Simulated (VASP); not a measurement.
## CoW3: single point with PBE

Crystal: CoW3.

```xyz
4
Lattice="3.8002 0.0000 0.0000 0.0000 3.8002 0.0000 0.0000 0.0000 3.8002" Properties=species:S:1:pos:R:3 pbc="T T T"
Co    0.0000    0.0000    0.0000
W     0.0000    1.9001    1.9001
W     1.9001    0.0000    1.9001
W     1.9001    1.9001    0.0000
```

- Program: VASP 6.6.1
- Task: single point
- Functional: PBE
- Potentials or basis: VASP PAW PBE potentials, release 64 (Co, W_sv)
- Cutoff: 520 eV
- k mesh: 6 × 6 × 6
- Occupations: fermi-dirac, width 0.1 eV
- Spin: collinear spin, ferromagnetic start
- Starting moments: [3.2, 0.0, 0.0, 0.0] μB

```yaml
Pressure: 26.2 GPa
Net_moment: 0.00 μB per cell
Valence_electrons_inside_the_program's_atomic_spheres: Co 8.48; W 12.28
```

Levels at points of the mesh, in eV from the Fermi level:
Spin up:
```tsv
k point	band 23	band 24	band 25	band 26	band 27	band 28
(0.00, 0.00, 0.00)	0.43	0.43	3.19	3.19	3.19	3.41
(0.50, 0.00, 0.00)	-1.13	0.08	0.28	0.28	0.71	1.07
(0.50, 0.50, 0.00)	-2.16	-1.98	-1.06	0.61	0.61	1.07
(0.50, 0.50, 0.50)	-0.92	-0.92	0.63	0.63	0.63	1.50
```
Spin down:
| k point | band 22 | band 23 | band 24 | band 25 | band 26 | band 27 | band 28 | band 29 |
| --- | --- | --- | --- | --- | --- | --- | --- | --- |
| (0.00, 0.00, 0.00) | -1.20 | 0.43 | 0.43 | 3.19 | 3.19 | 3.19 | 3.41 | 3.41 |
| (0.50, 0.00, 0.00) | -2.08 | -1.13 | 0.08 | 0.28 | 0.28 | 0.71 | 1.07 | 2.00 |
| (0.50, 0.50, 0.00) | -2.16 | -2.16 | -1.98 | -1.06 | 0.61 | 0.61 | 1.07 | 1.07 |
| (0.50, 0.50, 0.50) | -0.92 | -0.92 | -0.92 | 0.63 | 0.63 | 0.63 | 1.50 | 2.72 |

Wall time 100 s on 1 thread of Intel(R) Xeon(R) Platinum 8488C (Sapphire Rapids), with other jobs on the host, peak memory 0.21 GiB.

Caveat: the cell stands under pressure; the moments typed at the start vanished in this run; spin-orbit coupling is left out, which moves the levels of the heavy elements.
